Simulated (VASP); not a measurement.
# Al in VASP: single point with PBE

Aim: the single point of Al with PBE.

Program: VASP 6.6.1. These are calculated values, not measurements. Logs are shortened: lines on timing, memory, paths and dates and some standing lists are left out, and cuts for length are marked.

## Step 1: The cell of the first run

The cell holds a slab with vacuum, 4 atoms: a = 3.003 Å, b = 3.003 Å, c = 27.877 Å, α = 90.00°, β = 90.00°, γ = 120.00°.

## Step 2: Single point, PBE

File INCAR:

```
PREC = Accurate ; ENCUT = 400
EDIFF = 1E-6 ; ISMEAR = 1
SIGMA = 0.1 ; LREAL = False
LASPH = True ; NELM = 120
ALGO = Normal ; ISIF = 2
LWAVE = False ; LCHARG = False
LDIPOL = True ; IDIPOL = 3
DIPOL = 0.5 0.5 0.654 ; GGA = PE
NBANDS = 14 ; GGA_COMPAT = False
NELMDL = -8
```

File KPOINTS:

```
regular mesh
0
Gamma
  15 15 1
```

File POSCAR:

```
Al
1.0
    3.0028735734      0.0000000291      0.0000000000
   -1.5014368119      2.6005647843      0.0000000000
    0.0000000000      0.0000000000     27.8770683459
Al
4
Direct
    0.3333333333      0.6666666667      0.5337288213
    1.0000000000      0.0000000000      0.6128944477
    0.6666666667      0.3333333333      0.6936301957
    0.3333333333      0.6666666667      0.7752677870
```

Potentials or basis: VASP PAW PBE potentials, release 64 (Al).

Run with:

```console
cat potpaw_PBE.64/Al/POTCAR > POTCAR
mpirun -np 1 vasp_std > vasp.out
```

OUTCAR:

```text
PREC = Accurate
   ENCUT = 400
   EDIFF = 1E-6
   ISMEAR = 1
   LREAL = False
   LASPH = True
   NELM = 120
   ISIF = 2
   GGA = PE
   NELMDL = -8

 ion  position               nearest neighbor table
   1  0.333  0.667  0.534-   2 2.81   2 2.81   2 2.81
   2  0.000  0.000  0.613-   1 2.81   1 2.81   1 2.81   3 2.84   3 2.84   3 2.84
   3  0.667  0.333  0.694-   2 2.84   2 2.84   2 2.84   4 2.86   4 2.86   4 2.86
   4  0.333  0.667  0.775-   3 2.86   3 2.86   3 2.86

  LATTYP: Found a hexagonal cell.
 ALAT       =     3.0028735734
 C/A-ratio  =     9.2834638770

  Lattice vectors:

 A1 = (   3.0028735734,   0.0000000291,   0.0000000000)
 A2 = (  -1.5014368119,   2.6005647843,   0.0000000000)
 A3 = (   0.0000000000,   0.0000000000,  27.8770683459)

Analysis of symmetry for initial positions (statically):
=====================================================================
 Subroutine PRICEL returns:
 Original cell was already a primitive cell.

 Routine SETGRP: Setting up the symmetry group for a
 hexagonal supercell.

 Subroutine GETGRP returns: Found  6 space group operations
 (whereof  6 operations were pure point group operations)
 out of a pool of 24 trial point group operations.

The static configuration has the point symmetry C_3v.

Analysis of symmetry for dynamics (positions and initial velocities):
=====================================================================
 Subroutine PRICEL returns:
 Original cell was already a primitive cell.

 Routine SETGRP: Setting up the symmetry group for a
 hexagonal supercell.

 Subroutine GETGRP returns: Found  6 space group operations
 (whereof  6 operations were pure point group operations)
 out of a pool of 24 trial point group operations.

The dynamic configuration has the point symmetry C_3v.

 Subroutine INISYM returns: Found  6 space group operations
 (whereof  6 operations are pure point group operations),
 and found     1 'primitive' translations

----------------------------------------------------------------------------------------

                                     Primitive cell

  volume of cell :     217.6967

  direct lattice vectors                    reciprocal lattice vectors
     3.002873573  0.000000029  0.000000000     0.333014351  0.192265930  0.000000000
    -1.501436812  2.600564784  0.000000000    -0.000000004  0.384531853  0.000000000
     0.000000000  0.000000000 27.877068346     0.000000000  0.000000000  0.035871778

  length of vectors
     3.002873573  3.002873573 27.877068346     0.384531853  0.384531853  0.035871778

  position of ions in fractional coordinates (direct lattice)
     0.333333333  0.666666667  0.533728821
     0.000000000  0.000000000  0.612894448
     0.666666667  0.333333333  0.693630196
     0.333333333  0.666666667  0.775267787

[... 104 lines left out ...]
   LHFCALC =     F    Hartree Fock is set to
   AEXX    =    0.0000 exact exchange contribution
   IVDW    =     0    specifies the selected vdW correction
   LEPSILON=     F    determine dielectric tensor
   LRPA    =     F    only Hartree local field effects (RPA)
 non-spin polarized calculation
 Methfessel and Paxton  Order N= 1 SIGMA  =   0.10
  energy-cutoff  :      400.00
  volume of cell :      217.70
 maximum number of plane-waves:      4017
 NGX is ok and might be reduce to    20

 dipolmoment           0.000000      0.000000      0.052018 electrons x Angstroem

 number of electron      12.0000000 magnetization

 dipolmoment           0.000000      0.000000     -0.001543 electrons x Angstroem

 Free energy of the ion-electron system (eV)
  ---------------------------------------------------
  ext. energy  EPLUGINS =         0.00000000
  ---------------------------------------------------
  free energy    TOTEN  =       -14.01024312 eV

  energy without entropy =      -14.01124497  energy(sigma->0) =      -14.01057707

 E-fermi :  -0.3740     XC(G=0):  -3.8808

 val. band max:       -0.4169832938   @ k =   0.3333   0.2000   0.0000
 cond. band min:      -0.3719096855   @ k =   0.3333   0.2000   0.0000
 fundamental gap:      0.0450736084
 Fermi energy:        -0.3740100166

 k-point     1 :       0.0000    0.0000    0.0000
  band No.  band energies     occupation
      1     -10.6703      2.00000
      2      -9.5457      2.00000
      3      -7.7738      2.00000
      4      -5.3670      2.00000
      5      -3.0372      2.00000
      6       0.0147     -0.00000
      7       2.3885      0.00000
      8       3.4722      0.00000
      9       3.7402      0.00000
     10       4.5271      0.00000
     11       4.6577      0.00000
     12       6.1457      0.00000
     13       6.2559      0.00000
     14       8.2733      0.00000
[... 377 lines left out ...]
      1      -4.6904      2.00000
      2      -4.6749      2.00000
      3      -3.6729      2.00000
      4      -3.5407      2.00000
      5      -2.0510      2.00000
      6      -1.6333      2.00000
      7      -0.5773      2.01434
      8       0.1507     -0.00000
      9       0.8018     -0.00000
     10       0.8264     -0.00000
     11       2.1963      0.00000
     12       2.6558      0.00000
     13       3.0700      0.00000
     14       4.5763      0.00000

 [... further k-points ...]

------------------------ aborting loop because EDIFF is reached ----------------------------------------

 vacuum level on the upper side and lower side of the slab       (xc-potential included)        -0.211        -0.177

  FORCE on cell =-STRESS in cart. coord.  units (eV):
  Direction    XX          YY          ZZ          XY          YZ          ZX
  --------------------------------------------------------------------------------------
  -------------------------------------------------------------------------------------
  Total       -3.2985279     -3.2985279      0.0473655     -0.0000000     -0.0000000     -0.0000000
  in kB      -24.2760999    -24.2760999      0.3485950     -0.0000000     -0.0000000     -0.0000000
  external PRESSURE =     -16.0678682 kB  Pullay stress =       0.0000000 kB

 VOLUME and BASIS-vectors are now :
 -----------------------------------------------------------------------------
  energy-cutoff  :      400.00
  volume of cell :      217.70
      direct lattice vectors                 reciprocal lattice vectors
     3.002873573  0.000000029  0.000000000     0.333014351  0.192265930  0.000000000
    -1.501436812  2.600564784  0.000000000    -0.000000004  0.384531853  0.000000000
     0.000000000  0.000000000 27.877068346     0.000000000  0.000000000  0.035871778

 POSITION                                       TOTAL-FORCE (eV/Angst)
 -----------------------------------------------------------------------------------
     -0.00000      1.73371     14.87879         0.000000     -0.000000     -0.146102
      0.00000      0.00000     17.08570        -0.000000      0.000000      0.198374
      1.50144      0.86685     19.33638        -0.000000      0.000000      0.012949
     -0.00000      1.73371     21.61219         0.000000      0.000000     -0.065221
 -----------------------------------------------------------------------------------
    total drift:                                0.000000     -0.000000     -0.000024

  FREE ENERGIE OF THE ION-ELECTRON SYSTEM (eV)
  ---------------------------------------------------
  free  energy   TOTEN  =       -14.0102431247 eV

  energy  without entropy=      -14.0112449744  energy(sigma->0) =      -14.01057707

 vacuum level on the upper side and lower side of the slab         3.584         3.618
```

OSZICAR:

```text
N       E                     dE             d eps       ncg     rms          rms(c)
DAV:   1     0.255016098655E+02    0.25502E+02   -0.32417E+03   756   0.480E+02
DAV:   2    -0.131838365237E+02   -0.38685E+02   -0.35749E+02  1112   0.894E+01
DAV:   3    -0.145469092500E+02   -0.13631E+01   -0.13365E+01   984   0.170E+01
DAV:   4    -0.145948606179E+02   -0.47951E-01   -0.47933E-01  1152   0.396E+00
[... 18 lines left out ...]
DAV:  23    -0.140102316380E+02   -0.18355E-04   -0.11001E-06   746   0.287E-03    0.593E-04
DAV:  24    -0.140102396761E+02   -0.80381E-05   -0.53438E-07   794   0.173E-03    0.141E-04
DAV:  25    -0.140102410393E+02   -0.13632E-05   -0.45673E-08   770   0.716E-04    0.194E-04
DAV:  26    -0.140102427809E+02   -0.17416E-05   -0.82107E-08   718   0.714E-04    0.626E-05
DAV:  27    -0.140102431247E+02   -0.34378E-06   -0.57078E-09   674   0.262E-04
   1 F= -.14010243E+02 E0= -.14010577E+02  d E =0.100185E-02
```

stdout:

```text
POSCAR found type information on POSCAR Al
 POSCAR found :  1 types and       4 ions
 scaLAPACK will be used
 LDA part: xc-table for (Slater+PW92), standard interpolation
 POSCAR, INCAR and KPOINTS ok, starting setup
 FFT: planning ... GRIDC
 FFT: planning ... GRID_SOFT
 FFT: planning ... GRID
 WAVECAR not read
 entering main loop
```

Wall time 96 s (1 thread of Intel Xeon 8481C, shared host); peak memory 0.27 GiB.

Results:

| Quantity | Value |
| --- | --- |
| Free energy | -14.0102 eV |
| Largest force | 0.198 eV/Å |
| Band gap on the k mesh | zero (bands 6 and 7 overlap by 2.09 eV) |

Forces in eV/Å, atoms in the order of the input:
```
Al   0.000  0.000 -0.146
Al   0.000  0.000  0.198
Al   0.000  0.000  0.013
Al   0.000  0.000 -0.065
```

Levels at points of the mesh, in eV from the Fermi level:
```
           k point  band 4  band 5  band 6  band 7  band 8  band 9
(0.00, 0.00, 0.00)   -4.99   -2.66    0.39    2.76    3.85    4.11
```

The gap in the log of VASP goes by the Fermi energy; the results here count the filled bands.